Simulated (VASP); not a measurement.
# ZnO in VASP: notebook

The runs below take ZnO through single point, with PBE+D3(BJ).

Everything below comes from runs of VASP 6.6.1. Logs are shortened: lines on timing, memory, paths and dates and some standing lists are left out, and cuts for length are marked.

### Step 1. The cell of the first run

The cell holds a slab with vacuum, 2 atoms: a = 3.149 Å, b = 3.149 Å, c = 28.000 Å, α = 90.00°, β = 90.00°, γ = 120.00°.

### Step 2. Single point, PBE+D3(BJ)

INCAR

```
PREC = Accurate ; ENCUT = 520
EDIFF = 1E-6 ; ISMEAR = 0
SIGMA = 0.02 ; LREAL = F
LASPH = T ; NELM = 120
ALGO = Normal ; ISIF = 2
LWAVE = F ; LCHARG = F
LDIPOL = T ; IDIPOL = 3
DIPOL = 0.5 0.5 0.500 ; GGA = PE
IVDW = 12 ; NBANDS = 16
GGA_COMPAT = F ; NELMDL = -8
```

KPOINTS

```
Automatic mesh
0
Gamma
  9 9 1
```

POSCAR

```
ZnO
1.0
    3.1490000000      0.0000000000      0.0000000000
   -1.5745000000      2.7271139965      0.0000000000
    0.0000000000      0.0000000000     28.0000000000
Zn O
1 1
Direct
    0.3333333333      0.6666666667      0.5153035714
    0.6666666667      0.3333333333      0.4846964286
```

Potentials or basis: VASP PAW PBE potentials, release 64 (Zn, O).

Run with:

```sh
> cat potpaw_PBE.64/Zn/POTCAR potpaw_PBE.64/O/POTCAR > POTCAR
> mpirun -np 1 vasp_std > vasp.out
```

OUTCAR:

```text
PREC = Accurate
   ENCUT = 520
   EDIFF = 1E-6
   ISMEAR = 0
   LREAL = F
   LASPH = T
   NELM = 120
   ISIF = 2
   GGA = PE
   IVDW = 12
   NELMDL = -8
 IVDW          = 12

 ion  position               nearest neighbor table
   1  0.333  0.667  0.515-   2 2.01   2 2.01   2 2.01
   2  0.667  0.333  0.485-   1 2.01   1 2.01   1 2.01

  LATTYP: Found a hexagonal cell.
 ALAT       =     3.1490000000
 C/A-ratio  =     8.8917116545

  Lattice vectors:

 A1 = (   3.1490000000,   0.0000000000,   0.0000000000)
 A2 = (  -1.5745000000,   2.7271139965,   0.0000000000)
 A3 = (   0.0000000000,   0.0000000000,  28.0000000000)

Analysis of symmetry for initial positions (statically):
=====================================================================
 Subroutine PRICEL returns:
 Original cell was already a primitive cell.

 Routine SETGRP: Setting up the symmetry group for a
 hexagonal supercell.

 Subroutine GETGRP returns: Found  6 space group operations
 (whereof  6 operations were pure point group operations)
 out of a pool of 24 trial point group operations.

The static configuration has the point symmetry C_3v.

Analysis of symmetry for dynamics (positions and initial velocities):
=====================================================================
 Subroutine PRICEL returns:
 Original cell was already a primitive cell.

 Routine SETGRP: Setting up the symmetry group for a
 hexagonal supercell.

 Subroutine GETGRP returns: Found  6 space group operations
 (whereof  6 operations were pure point group operations)
 out of a pool of 24 trial point group operations.

The dynamic configuration has the point symmetry C_3v.

 Subroutine INISYM returns: Found  6 space group operations
 (whereof  6 operations are pure point group operations),
 and found     1 'primitive' translations

----------------------------------------------------------------------------------------

                                     Primitive cell

  volume of cell :     240.4551

  direct lattice vectors                    reciprocal lattice vectors
     3.149000000  0.000000000  0.000000000     0.317561131  0.183344004  0.000000000
    -1.574500000  2.727113996  0.000000000     0.000000000  0.366688008  0.000000000
     0.000000000  0.000000000 28.000000000     0.000000000  0.000000000  0.035714286

  length of vectors
     3.149000000  3.149000000 28.000000000     0.366688008  0.366688008  0.035714286

  position of ions in fractional coordinates (direct lattice)
     0.333333333  0.666666667  0.515303571
     0.666666667  0.333333333  0.484696429

  ion indices of the primitive-cell ions
   primitive index   ion index
                 1           1
                 2           2

----------------------------------------------------------------------------------------

 KPOINTS: Automatic mesh

Automatic generation of k-mesh.
 Grid dimensions read from file:
 generate k-points for:    9    9    1

 Generating k-lattice:

  Cartesian coordinates                     Fractional coordinates (reciprocal lattice)
     0.035284570  0.020371556  0.000000000     0.111111111  0.000000000  0.000000000
     0.000000000  0.040743112  0.000000000     0.000000000  0.111111111  0.000000000
     0.000000000  0.000000000  0.035714286     0.000000000  0.000000000  1.000000000

  Length of vectors
     0.040743112  0.040743112  0.035714286

  Shift w.r.t. Gamma in fractional coordinates (k-lattice)
     0.000000000  0.000000000  0.000000000

 Subroutine IBZKPT returns following result:
 ===========================================

 Found     12 irreducible k-points:

 Following reciprocal coordinates:
            Coordinates               Weight
  0.000000  0.000000  0.000000      1.000000
  0.111111  0.000000  0.000000      6.000000
  0.222222 -0.000000  0.000000      6.000000
  0.333333  0.000000  0.000000      6.000000
  0.444444 -0.000000  0.000000      6.000000
  0.111111  0.111111  0.000000      6.000000
  0.222222  0.111111  0.000000     12.000000
  0.333333  0.111111  0.000000     12.000000
  0.444444  0.111111  0.000000      6.000000
  0.222222  0.222222  0.000000      6.000000
  0.333333  0.222222  0.000000     12.000000
  0.333333  0.333333  0.000000      2.000000
   k-points           NKPTS =     12   k-points in BZ     NKDIM =     12   number of bands    NBANDS=     16
   number of dos      NEDOS =    301   number of ions     NIONS =      2
   total plane-waves  NPLWV = 120960
   dimension x,y,z NGX =    24 NGY =   24 NGZ =  210
   dimension x,y,z NGXF=    48 NGYF=   48 NGZF=  420
   ions per type =               1   1
   NGX,Y,Z   is equivalent  to a cutoff of  12.67, 12.67, 12.47 a.u.
   NGXF,Y,Z  is equivalent  to a cutoff of  25.34, 25.34, 24.94 a.u.
 SYSTEM =  unknown system
   PREC   = accura    normal or accurate (medium, high low for compatibility)
   ISTART =      0    job   : 0-new  1-cont  2-samecut
   ICHARG =      2    charge: 1-file 2-atom 10-const
   ISPIN  =      1    spin polarized calculation?
   LNONCOLLINEAR =      F non collinear calculations
   LSORBIT =      F    spin-orbit coupling
   LASPH  =      T    aspherical Exc in radial PAW
   ENCUT  =  520.0 eV  38.22 Ry    6.18 a.u.   5.86  5.86 52.06*2*pi/ulx,y,z
   NELM   =    120;   NELMIN=  2; NELMDL= -8     # of ELM steps
   EDIFF  = 0.1E-05   stopping-criterion for ELM
   LREAL  =      F    real-space projection
   EDIFFG = 0.1E-04   stopping-criterion for IOM
   NSW    =      0    number of steps for IOM
   IBRION =     -1    ionic relax: 0-MD 1-quasi-New 2-CG
   NFREE  =      0    steps in history (QN), initial steepest desc. (CG)
   ISIF   =      2    stress and relaxation
   ISYM   =      2    0-nonsym 1-usesym 2-fastsym
   POTIM  = 0.5000    time-step for ionic-motion
   TEBEG  =    0.0;   TEEND  =   0.0 temperature during run
   PSTRESS=    0.0 pullay stress
   NELECT =      18.0000    total number of electrons
   NUPDOWN=      -1.0000    fix difference up-down
   EMIN   =  10.00;   EMAX   =-10.00  energy-range for DOS
   EFERMI =   0.00;   METHOD = LEGACY
   ISMEAR =     0;   SIGMA  =   0.02  broadening in eV -4-tet -1-fermi 0-gaus
   EFERMI_NEDOS =   21; number of points for ismear=-14 and -15
   IALGO  =     38    algorithm
   IMIX   =      4    mixing-type and parameters
     AMIX     =   0.40;   BMIX     =  1.00
     AMIX_MAG =   1.60;   BMIX_MAG =  1.00
  volume/ion in A,a.u.               =     120.23       811.34
  Fermi-wavevector in a.u.,A,eV,Ry     =   0.689955  1.303827  6.476896  0.476038
  Thomas-Fermi vector in A             =   1.771187
   LORBIT       =      0    0 simple, 1 ext, 2 COOP (PROOUT), +10 PAW based schemes
   GGA     = PE    functional components
   LHFCALC =     F    Hartree Fock is set to
   AEXX    =    0.0000 exact exchange contribution
   IVDW    =    12    specifies the selected vdW correction
   LEPSILON=     F    determine dielectric tensor
   LRPA    =     F    only Hartree local field effects (RPA)
 non-spin polarized calculation
 Gauss-broadening in eV      SIGMA  =   0.02
  energy-cutoff  :      520.00
  volume of cell :      240.46
 maximum number of plane-waves:      6504
 NGX is ok and might be reduce to    24
   NGX = 11   NGY = 11   NGZ =105

 dipolmoment           0.000000      0.000000      0.000000 electrons x Angstroem

 number of electron      17.9999974 magnetization

 dipolmoment           0.000000      0.000000     -0.216366 electrons x Angstroem

 Free energy of the ion-electron system (eV)
  ---------------------------------------------------
  ext. energy  EPLUGINS =         0.00000000
  ---------------------------------------------------
  free energy    TOTEN  =        -7.29645596 eV

  energy without entropy =       -7.29645596  energy(sigma->0) =       -7.29645596

 E-fermi :  -4.8076     XC(G=0):  -1.6172

 val. band max:       -4.9715573801   @ k =   0.0000   0.0000   0.0000
 cond. band min:      -4.4296277959   @ k =   0.0000   0.0000   0.0000
 fundamental gap:      0.5419295842
 Fermi energy:        -4.8075684709

 k-point     1 :       0.0000    0.0000    0.0000
  band No.  band energies     occupation
      1     -21.8759      2.00000
      2     -10.7232      2.00000
      3     -10.7232      2.00000
      4     -10.6441      2.00000
      5     -10.1096      2.00000
      6     -10.1096      2.00000
[... 8 lines left out ...]
     15       1.8756      0.00000
     16       2.7564      0.00000

 k-point     2 :       0.1111    0.0000    0.0000
  band No.  band energies     occupation
      1     -21.8197      2.00000
      2     -10.7608      2.00000
      3     -10.6862      2.00000
      4     -10.5803      2.00000
      5     -10.1394      2.00000
      6     -10.1060      2.00000
[... 8 lines left out ...]
     15       2.1639      0.00000
     16       2.9912      0.00000

 k-point     3 :       0.2222   -0.0000    0.0000
  band No.  band energies     occupation
      1     -21.6749      2.00000
      2     -10.7903      2.00000
      3     -10.6042      2.00000
      4     -10.4538      2.00000
      5     -10.1928      2.00000
      6     -10.0775      2.00000
[... 8 lines left out ...]
     15       2.9298      0.00000
     16       3.6763      0.00000

 k-point     4 :       0.3333    0.0000    0.0000
  band No.  band energies     occupation
      1     -21.5052      2.00000
      2     -10.7747      2.00000
      3     -10.5419      2.00000
      4     -10.2844      2.00000
      5     -10.2075      2.00000
      6      -9.9973      2.00000
[... 8 lines left out ...]
     15       3.2164      0.00000
     16       4.3342      0.00000

 k-point     5 :       0.4444   -0.0000    0.0000
  band No.  band energies     occupation
      1     -21.3915      2.00000
      2     -10.7499      2.00000
      3     -10.5216      2.00000
      4     -10.2048      2.00000
      5     -10.0565      2.00000
      6      -9.9122      2.00000
[... 8 lines left out ...]
     15       4.3078      0.00000
     16       4.8033      0.00000

 k-point     6 :       0.1111    0.1111    0.0000
  band No.  band energies     occupation
      1     -21.7192      2.00000
      2     -10.7640      2.00000
      3     -10.6543      2.00000
      4     -10.4897      2.00000
      5     -10.1763      2.00000
      6     -10.0917      2.00000
[... 8 lines left out ...]
     15       2.7095      0.00000
     16       3.4562      0.00000

 k-point     7 :       0.2222    0.1111    0.0000
  band No.  band energies     occupation
      1     -21.5617      2.00000
      2     -10.7275      2.00000
      3     -10.6006      2.00000
      4     -10.3743      2.00000
      5     -10.2036      2.00000
      6     -10.0281      2.00000
[... 8 lines left out ...]
     15       3.2645      0.00000
     16       3.9789      0.00000

 k-point     8 :       0.3333    0.1111    0.0000
  band No.  band energies     occupation
      1     -21.4195      2.00000
      2     -10.7118      2.00000
      3     -10.5290      2.00000
      4     -10.2117      2.00000
      5     -10.1800      2.00000
      6      -9.9320      2.00000
[... 8 lines left out ...]
     15       4.1680      0.00000
     16       5.1288      0.00000

 k-point     9 :       0.4444    0.1111    0.0000
  band No.  band energies     occupation
      1     -21.3623      2.00000
      2     -10.7104      2.00000
      3     -10.5154      2.00000
      4     -10.1820      2.00000
      5     -10.0191      2.00000
      6      -9.8989      2.00000
[... 8 lines left out ...]
     15       4.0001      0.00000
     16       4.7714      0.00000

 k-point    10 :       0.2222    0.2222    0.0000
  band No.  band energies     occupation
      1     -21.4311      2.00000
      2     -10.6696      2.00000
      3     -10.4882      2.00000
      4     -10.3401      2.00000
      5     -10.1833      2.00000
      6      -9.9308      2.00000
[... 8 lines left out ...]
     15       3.8997      0.00000
     16       4.0521      0.00000

 k-point    11 :       0.3333    0.2222    0.0000
  band No.  band energies     occupation
      1     -21.3448      2.00000
      2     -10.6990      2.00000
      3     -10.3993      2.00000
      4     -10.2015      2.00000
      5     -10.1126      2.00000
      6      -9.8476      2.00000
[... 8 lines left out ...]
     15       4.5181      0.00000
     16       5.1703      0.00000

 k-point    12 :       0.3333    0.3333    0.0000
  band No.  band energies     occupation
      1     -21.3157      2.00000
      2     -10.7158      2.00000
      3     -10.3116      2.00000
      4     -10.1898      2.00000
      5     -10.0972      2.00000
      6      -9.7779      2.00000
[... 8 lines left out ...]
     15       5.1089      0.00000
     16       5.4280      0.00000

------------------------ aborting loop because EDIFF is reached ----------------------------------------

 vacuum level on the upper side and lower side of the slab       (xc-potential included)        -2.244         2.228

 Edisp (eV)   -0.17335

 E8    (eV) :    -0.0695

  FORCE on cell =-STRESS in cart. coord.  units (eV):
  Direction    XX          YY          ZZ          XY          YZ          ZX
  --------------------------------------------------------------------------------------
  -------------------------------------------------------------------------------------
  Total      -0.58507    -0.58507    -2.63214     0.00000    -0.00000     0.00000
  in kB      -3.89840    -3.89840   -17.53824     0.00000    -0.00000     0.00000
  external pressure =       -8.45 kB  Pullay stress =        0.00 kB

 VOLUME and BASIS-vectors are now :
 -----------------------------------------------------------------------------
  energy-cutoff  :      520.00
  volume of cell :      240.46
      direct lattice vectors                 reciprocal lattice vectors
     3.149000000  0.000000000  0.000000000     0.317561131  0.183344004  0.000000000
    -1.574500000  2.727113996  0.000000000     0.000000000  0.366688008  0.000000000
     0.000000000  0.000000000 28.000000000     0.000000000  0.000000000  0.035714286

 POSITION                                       TOTAL-FORCE (eV/Angst)
 -----------------------------------------------------------------------------------
     -0.00000      1.81808     14.42850         0.000000      0.000000     -3.067148
      1.57450      0.90904     13.57150        -0.000000     -0.000000      3.067148
 -----------------------------------------------------------------------------------
    total drift:                               -0.000001      0.000000     -0.001138

  FREE ENERGIE OF THE ION-ELECTRON SYSTEM (eV)
  ---------------------------------------------------
  free  energy   TOTEN  =        -7.4698067364 eV

  energy  without entropy=       -7.4698067364  energy(sigma->0) =       -7.46980674

 vacuum level on the upper side and lower side of the slab        -1.631         2.928
```

Wall time 2.4 min (1 thread of Intel Xeon (Emerald Rapids), shared host); peak memory 0.35 GiB.

What came out:

| Quantity | Value |
| --- | --- |
| Free energy | -7.4698 eV |
| Largest force | 3.067 eV/Å |
| Band gap on the k mesh | 0.54 eV |
| Dispersion energy per atom | -0.087 eV |

Forces on the atoms (eV/Å):
```
Zn   0.000  0.000 -3.067
O    0.000  0.000  3.067
```

Caveat: semilocal functionals underestimate gaps, and a narrow one can read as zero.

(Continued in part 2 of 2.)
